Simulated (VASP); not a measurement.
# BeH2 (P4_2/mnm) in VASP: single point with PBE

Aim: the single point of BeH2 with PBE.

Program: VASP 6.6.1. These are calculated values, not measurements. Logs are shortened: lines on timing, memory, paths and dates and some standing lists are left out, and cuts for length are marked.

## (1) The cell of the first run

It takes space group P4_2/mnm (No. 136, tetragonal). The conventional cell has a = 3.843 Å, b = 3.843 Å, c = 2.294 Å, α = 90.00°, β = 90.00°, γ = 90.00°. Within 2.1 Å of Be (site symmetry mmm) lie 6 H at 1.57 to 1.65 Å. H (site symmetry m2m) has 3 Be at 1.57 to 1.65 Å within 2.1 Å.

## (2) Single point, PBE

Contents of INCAR:

```
PREC = Accurate ; ENCUT = 600
EDIFF = 1E-6 ; ISMEAR = 0
SIGMA = 0.15 ; LREAL = F
LASPH = T ; NELM = 120
ALGO = Normal ; ISIF = 2
LWAVE = F ; LCHARG = T
GGA = PE ; LELF = T
LVHAR = T ; NBANDS = 13
GGA_COMPAT = F
```

Contents of KPOINTS:

```
Automatic mesh
0
Gamma
  3 3 5
```

Contents of POSCAR:

```
BeH2
1.0
    3.8430213349      0.0000000000      0.0000000000
    0.0000000000      3.8430213349      0.0000000000
    0.0000000000      0.0000000000      2.2935739248
Be H
2 4
Direct
    0.0000000000      0.0000000000      0.0000000000
    0.5000000000      0.5000000000      0.5000000000
    0.3038403082      0.3038403082      0.0000000000
    0.1961596918      0.8038403082      0.5000000000
    0.6961596918      0.6961596918      0.0000000000
    0.8038403082      0.1961596918      0.5000000000
```

Potentials or basis: VASP PAW PBE potentials, release 64 (Be, H).

Launch:

```console
> cat potpaw_PBE.64/Be/POTCAR potpaw_PBE.64/H/POTCAR > POTCAR
> mpirun -np 1 vasp_std > vasp.out
```

OUTCAR:

```text
PREC = Accurate
   ENCUT = 600
   EDIFF = 1E-6
   ISMEAR = 0
   LREAL = F
   LASPH = T
   NELM = 120
   ISIF = 2
   GGA = PE

 ion  position               nearest neighbor table
   1  0.000  0.000  0.000-   4 1.57   6 1.57   4 1.57   6 1.57
   2  0.500  0.500  0.500-   3 1.57   5 1.57   3 1.57   5 1.57
   3  0.304  0.304  0.000-   2 1.57   2 1.57
   4  0.196  0.804  0.500-   1 1.57   1 1.57
   5  0.696  0.696  0.000-   2 1.57   2 1.57
   6  0.804  0.196  0.500-   1 1.57   1 1.57

  LATTYP: Found a simple tetragonal cell.
 ALAT       =     3.8430213349
 C/A-ratio  =     0.5968152984

  Lattice vectors:

 A1 = (   3.8430213349,   0.0000000000,   0.0000000000)
 A2 = (   0.0000000000,   3.8430213349,   0.0000000000)
 A3 = (   0.0000000000,   0.0000000000,   2.2935739248)

Analysis of symmetry for initial positions (statically):
=====================================================================
 Subroutine PRICEL returns:
 Original cell was already a primitive cell.

 Routine SETGRP: Setting up the symmetry group for a
 simple tetragonal supercell.

 Subroutine GETGRP returns: Found 16 space group operations
 (whereof  8 operations were pure point group operations)
 out of a pool of 16 trial point group operations.

The static configuration has the point symmetry D_2h.
 The point group associated with its full space group is D_4h.

Analysis of symmetry for dynamics (positions and initial velocities):
=====================================================================
 Subroutine PRICEL returns:
 Original cell was already a primitive cell.

 Routine SETGRP: Setting up the symmetry group for a
 simple tetragonal supercell.

 Subroutine GETGRP returns: Found 16 space group operations
 (whereof  8 operations were pure point group operations)
 out of a pool of 16 trial point group operations.

The dynamic configuration has the point symmetry D_2h.
 The point group associated with its full space group is D_4h.

 Subroutine INISYM returns: Found 16 space group operations
 (whereof  8 operations are pure point group operations),
 and found     1 'primitive' translations

----------------------------------------------------------------------------------------

                                     Primitive cell

  volume of cell :      33.8734

  direct lattice vectors                    reciprocal lattice vectors
     3.843021335  0.000000000  0.000000000     0.260211930  0.000000000  0.000000000
     0.000000000  3.843021335  0.000000000     0.000000000  0.260211930  0.000000000
     0.000000000  0.000000000  2.293573925     0.000000000  0.000000000  0.436000771

  length of vectors
     3.843021335  3.843021335  2.293573925     0.260211930  0.260211930  0.436000771

  position of ions in fractional coordinates (direct lattice)
     0.000000000  0.000000000  0.000000000
     0.500000000  0.500000000  0.500000000
     0.303840308  0.303840308  0.000000000
     0.196159692  0.803840308  0.500000000
     0.696159692  0.696159692  0.000000000
     0.803840308  0.196159692  0.500000000

  ion indices of the primitive-cell ions
   primitive index   ion index
                 1           1
                 2           2
                 3           3
                 4           4
                 5           5
                 6           6

----------------------------------------------------------------------------------------

 KPOINTS: Automatic mesh

Automatic generation of k-mesh.
 Grid dimensions read from file:
 generate k-points for:    3    3    5

 Generating k-lattice:

  Cartesian coordinates                     Fractional coordinates (reciprocal lattice)
     0.086737310  0.000000000  0.000000000     0.333333333  0.000000000  0.000000000
     0.000000000  0.086737310  0.000000000     0.000000000  0.333333333  0.000000000
     0.000000000  0.000000000  0.087200154     0.000000000  0.000000000  0.200000000

  Length of vectors
     0.086737310  0.086737310  0.087200154

  Shift w.r.t. Gamma in fractional coordinates (k-lattice)
     0.000000000  0.000000000  0.000000000

 Subroutine IBZKPT returns following result:
 ===========================================

 Found      9 irreducible k-points:

 Following reciprocal coordinates:
            Coordinates               Weight
  0.000000  0.000000  0.000000      1.000000
  0.333333  0.000000  0.000000      4.000000
  0.333333  0.333333  0.000000      4.000000
  0.000000  0.000000  0.200000      2.000000
  0.333333  0.000000  0.200000      8.000000
  0.333333  0.333333  0.200000      8.000000
  0.000000  0.000000  0.400000      2.000000
  0.333333  0.000000  0.400000      8.000000
  0.333333  0.333333  0.400000      8.000000
   k-points           NKPTS =      9   k-points in BZ     NKDIM =      9   number of bands    NBANDS=     13
   number of dos      NEDOS =    301   number of ions     NIONS =      6
   total plane-waves  NPLWV =  18432
   dimension x,y,z NGX =    32 NGY =   32 NGZ =   18
   dimension x,y,z NGXF=    64 NGYF=   64 NGZF=   36
   ions per type =               2   4
   NGX,Y,Z   is equivalent  to a cutoff of  13.84, 13.84, 13.05 a.u.
   NGXF,Y,Z  is equivalent  to a cutoff of  27.69, 27.69, 26.09 a.u.
 SYSTEM =  unknown system
   PREC   = accura    normal or accurate (medium, high low for compatibility)
   ISTART =      0    job   : 0-new  1-cont  2-samecut
   ICHARG =      2    charge: 1-file 2-atom 10-const
   ISPIN  =      1    spin polarized calculation?
   LNONCOLLINEAR =      F non collinear calculations
   LSORBIT =      F    spin-orbit coupling
   LASPH  =      T    aspherical Exc in radial PAW
   ENCUT  =  600.0 eV  44.10 Ry    6.64 a.u.   7.68  7.68  4.58*2*pi/ulx,y,z
   NELM   =    120;   NELMIN=  2; NELMDL= -5     # of ELM steps
   EDIFF  = 0.1E-05   stopping-criterion for ELM
   LREAL  =      F    real-space projection
   EDIFFG = 0.1E-04   stopping-criterion for IOM
   NSW    =      0    number of steps for IOM
   IBRION =     -1    ionic relax: 0-MD 1-quasi-New 2-CG
   NFREE  =      0    steps in history (QN), initial steepest desc. (CG)
   ISIF   =      2    stress and relaxation
   ISYM   =      2    0-nonsym 1-usesym 2-fastsym
   POTIM  = 0.5000    time-step for ionic-motion
   TEBEG  =    0.0;   TEEND  =   0.0 temperature during run
   PSTRESS=    0.0 pullay stress
   NELECT =       8.0000    total number of electrons
   NUPDOWN=      -1.0000    fix difference up-down
   EMIN   =  10.00;   EMAX   =-10.00  energy-range for DOS
   EFERMI =   0.00;   METHOD = LEGACY
   ISMEAR =     0;   SIGMA  =   0.15  broadening in eV -4-tet -1-fermi 0-gaus
   EFERMI_NEDOS =   21; number of points for ismear=-14 and -15
   IALGO  =     38    algorithm
   IMIX   =      4    mixing-type and parameters
     AMIX     =   0.40;   BMIX     =  1.00
     AMIX_MAG =   1.60;   BMIX_MAG =  1.00
  volume/ion in A,a.u.               =       5.65        38.10
  Fermi-wavevector in a.u.,A,eV,Ry     =   1.011934  1.912277 13.932499  1.024010
  Thomas-Fermi vector in A             =   2.145013
   LORBIT       =      0    0 simple, 1 ext, 2 COOP (PROOUT), +10 PAW based schemes
   GGA     = PE    functional components
   LHFCALC =     F    Hartree Fock is set to
   AEXX    =    0.0000 exact exchange contribution
   IVDW    =     0    specifies the selected vdW correction
   LEPSILON=     F    determine dielectric tensor
   LRPA    =     F    only Hartree local field effects (RPA)
 non-spin polarized calculation
 Gauss-broadening in eV      SIGMA  =   0.15
  energy-cutoff  :      600.00
  volume of cell :       33.87
 maximum number of plane-waves:      1151
 NGX is ok and might be reduce to    32
   NGX = 15   NGY = 15   NGZ =  9

 number of electron       8.0000005 magnetization

 Free energy of the ion-electron system (eV)
  ---------------------------------------------------
  ext. energy  EPLUGINS =         0.00000000
  ---------------------------------------------------
  free energy    TOTEN  =       -20.50744707 eV

  energy without entropy =      -20.50744707  energy(sigma->0) =      -20.50744707

 E-fermi :   1.8545     XC(G=0):  -9.6208

 val. band max:        1.1846522685   @ k =   0.3333   0.0000   0.4000
 cond. band min:       5.1779214081   @ k =   0.3333   0.0000   0.0000
 fundamental gap:      3.9932691396
 Fermi energy:         1.8544557757

 k-point     1 :       0.0000    0.0000    0.0000
  band No.  band energies     occupation
      1      -8.6306      2.00000
      2      -2.4965      2.00000
      3      -2.4965      2.00000
      4       0.4537      2.00000
      5       6.7784      0.00000
      6       7.6084      0.00000
      7       8.7141      0.00000
      8       8.7141      0.00000
      9      15.0767      0.00000
     10      16.1606      0.00000
     11      18.2438      0.00000
     12      21.6320      0.00000
     13      22.6628      0.00000

 k-point     2 :       0.3333    0.0000    0.0000
  band No.  band energies     occupation
      1      -7.7156      2.00000
      2      -5.1162      2.00000
      3      -1.5784      2.00000
      4       0.5232      2.00000
      5       5.1779      0.00000
      6       6.8409      0.00000
      7      10.3845      0.00000
      8      14.3193      0.00000
      9      15.7579      0.00000
     10      17.3308      0.00000
     11      17.4911      0.00000
     12      19.5744      0.00000
     13      21.7114      0.00000

 k-point     3 :       0.3333    0.3333    0.0000
  band No.  band energies     occupation
      1      -6.7971      2.00000
      2      -4.3889      2.00000
      3      -3.9539      2.00000
      4      -1.5747      2.00000
      5       7.5411      0.00000
      6       9.6644      0.00000
      7      12.7003      0.00000
      8      13.1387      0.00000
      9      16.2427      0.00000
     10      17.0725      0.00000
     11      17.6831      0.00000
     12      18.9113      0.00000
     13      21.1817      0.00000

 k-point     4 :       0.0000    0.0000    0.2000
  band No.  band energies     occupation
      1      -7.7472      2.00000
      2      -1.5078      2.00000
      3      -1.5078      2.00000
      4       0.2377      2.00000
      5       7.8476      0.00000
      6       7.9203      0.00000
      7       9.6941      0.00000
      8       9.6941      0.00000
      9      11.3455      0.00000
     10      12.6779      0.00000
     11      16.3753      0.00000
     12      16.3753      0.00000
     13      20.1580      0.00000

 k-point     5 :       0.3333    0.0000    0.2000
  band No.  band energies     occupation
      1      -6.8430      2.00000
      2      -4.2741      2.00000
      3      -0.6604      2.00000
      4       0.9574      2.00000
      5       5.8692      0.00000
      6       7.4266      0.00000
      7      10.3245      0.00000
      8      11.3536      0.00000
      9      11.9449      0.00000
     10      15.9551      0.00000
     11      17.5075      0.00000
     12      17.7427      0.00000
     13      18.7633      0.00000

 k-point     6 :       0.3333    0.3333    0.2000
  band No.  band energies     occupation
      1      -5.9396      2.00000
      2      -3.7060      2.00000
      3      -2.9273      2.00000
      4      -0.7865      2.00000
      5       7.7188      0.00000
      6      10.3375      0.00000
      7      10.6815      0.00000
      8      11.4831      0.00000
      9      12.7762      0.00000
     10      15.4104      0.00000
     11      16.0204      0.00000
     12      16.8830      0.00000
     13      19.7085      0.00000

 k-point     7 :       0.0000    0.0000    0.4000
  band No.  band energies     occupation
      1      -5.2232      2.00000
      2      -1.7762      2.00000
      3       1.0211      2.00000
      4       1.0211      2.00000
      5       7.0798      0.00000
      6       8.9129      0.00000
      7       9.2046      0.00000
      8       9.2046      0.00000
      9      11.3455      0.00000
     10      12.5498      0.00000
     11      13.1876      0.00000
     12      13.1876      0.00000
     13      17.2316      0.00000

 k-point     8 :       0.3333    0.0000    0.4000
  band No.  band energies     occupation
      1      -4.4454      2.00000
      2      -2.5979      2.00000
      3       0.7554      2.00000
      4       1.1847      2.00000
      5       6.7659      0.00000
      6       7.7820      0.00000
      7       8.0655      0.00000
      8       9.3195      0.00000
      9       9.8874      0.00000
     10      12.0812      0.00000
     11      14.8000      0.00000
     12      15.6875      0.00000
     13      18.1285      0.00000

 k-point     9 :       0.3333    0.3333    0.4000
  band No.  band energies     occupation
      1      -3.6901      2.00000
      2      -2.3942      2.00000
      3      -0.2002      2.00000
      4       0.6502      2.00000
      5       5.6985      0.00000
      6       6.6443      0.00000
      7       7.3247      0.00000
      8       8.6391      0.00000
      9      12.0447      0.00000
     10      13.8019      0.00000
     11      16.1932      0.00000
     12      17.5141      0.00000
     13      19.2672      0.00000

------------------------ aborting loop because EDIFF is reached ----------------------------------------

  FORCE on cell =-STRESS in cart. coord.  units (eV):
  Direction    XX          YY          ZZ          XY          YZ          ZX
  --------------------------------------------------------------------------------------
  -------------------------------------------------------------------------------------
  Total        0.0377235      0.0377235      0.0792699      0.0000000      0.0000000      0.0000000
  in kB        1.7842860      1.7842860      3.7493913      0.0000000      0.0000000      0.0000000
  external PRESSURE =       2.4393211 kB  Pullay stress =       0.0000000 kB

 VOLUME and BASIS-vectors are now :
 -----------------------------------------------------------------------------
  energy-cutoff  :      600.00
  volume of cell :       33.87
      direct lattice vectors                 reciprocal lattice vectors
     3.843021335  0.000000000  0.000000000     0.260211930  0.000000000  0.000000000
     0.000000000  3.843021335  0.000000000     0.000000000  0.260211930  0.000000000
     0.000000000  0.000000000  2.293573925     0.000000000  0.000000000  0.436000771

 POSITION                                       TOTAL-FORCE (eV/Angst)
 -----------------------------------------------------------------------------------
      0.00000      0.00000      0.00000        -0.000000      0.000000      0.000000
      1.92151      1.92151      1.14679        -0.000000      0.000000      0.000000
      1.16766      1.16766      0.00000         0.015316      0.015316      0.000000
      0.75385      3.08918      1.14679        -0.015316      0.015316      0.000000
      2.67536      2.67536      0.00000        -0.015316     -0.015316     -0.000000
      3.08918      0.75385      1.14679         0.015316     -0.015316     -0.000000
 -----------------------------------------------------------------------------------
    total drift:                                0.000000      0.000000      0.000000

  FREE ENERGIE OF THE ION-ELECTRON SYSTEM (eV)
  ---------------------------------------------------
  free  energy   TOTEN  =       -20.5074470686 eV

  energy  without entropy=      -20.5074470686  energy(sigma->0) =      -20.50744707
```

It took 9.2 s on 1 thread of Intel Xeon 8259CL, shared host; peak memory 0.14 GiB.

What came out:

```
Free energy            : -20.5074 eV
Pressure               : 0.2 GPa
Largest force          : 0.022 eV/Å
Band gap on the k mesh : 3.99 eV, indirect (least direct gap 4.65 eV)
```

Forces in eV/Å, atoms in the order of the input:
```
Be   0.000  0.000  0.000
Be   0.000  0.000  0.000
H    0.015  0.015  0.000
H   -0.015  0.015  0.000
H   -0.015 -0.015  0.000
H    0.015 -0.015  0.000
```

Levels at points of the mesh, in eV from the valence-band top:
| k point | band 1 | band 2 | band 3 | band 4 | band 5 | band 6 | band 7 | band 8 |
| --- | --- | --- | --- | --- | --- | --- | --- | --- |
| (0.00, 0.00, 0.00) | -9.82 | -3.68 | -3.68 | -0.73 | 5.59 | 6.42 | 7.53 | 7.53 |

Caveat: the k points lie up to 0.55 Å⁻¹ apart.
